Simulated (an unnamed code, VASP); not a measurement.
Two plane-wave programs on MoS2

```
Mo S
1.0
    -3.21572    0.00000    0.00000
    -1.60786   -2.78489    0.00000
     0.00000    0.00000   20.85928
Mo S
3 6
Direct
  0.66667 0.66667 0.15070
  0.00000 0.00000 0.75345
  0.33333 0.33333 0.45207
  0.66667 0.66667 0.82797
  0.00000 0.00000 0.52659
  0.33333 0.33333 0.22522
  0.66667 0.66667 0.37756
  0.00000 0.00000 0.07618
  0.33333 0.33333 0.67893
```

Alike in both runs: task single point; functional r2SCAN; k mesh 17 × 17 × 3; occupations gaussian, width 0.15 eV; no spin polarisation.

|  | VASP | unnamed code |
| --- | --- | --- |
| version | VASP 6.6.1 | unnamed code |
| potentials or method | VASP PAW PBE potentials, release 64 (Mo_sv, S) | scalar-relativistic, plane waves, PAW |
| plane-wave cutoff (eV) | 550 | 500 |
| valence electrons in the cell | 78 | 78 |

The unnamed code gave:

| Quantity | Value |
| --- | --- |
| gap on the k mesh at the Fermi level (eV) | none |
| pressure (GPa) | 0.0 |
| rms of the force components (eV/Å) | 0.005 |

Question: What did VASP give for the same quantities?

Answer: gap on the k mesh at the Fermi level (eV): none; pressure (GPa): 0.0; rms of the force components (eV/Å): 0.007.

VASP's potentials were made for PBE, not for r2SCAN. Atom by atom the forces differ by 0.002 eV/Å (rms over components). A gap of «none» marks a metal or a gap that the smearing closes. With one functional, cell and mesh, what is left measures potentials, basis and numerics.

How long it took:

- unnamed code: 144 s of wall time on 2 threads of an AMD EPYC (Zen 3), started by `dft run input.yaml --threads 2 --pin off --max-ram 5120MiB --backend cpu --events-out ev --progress --plain --runs-dir out`.

Each run was timed once on a shared host, so it is rough. A run may also have computed things that aren't shown. The unnamed code was a development build. These times show the scale of the cost.
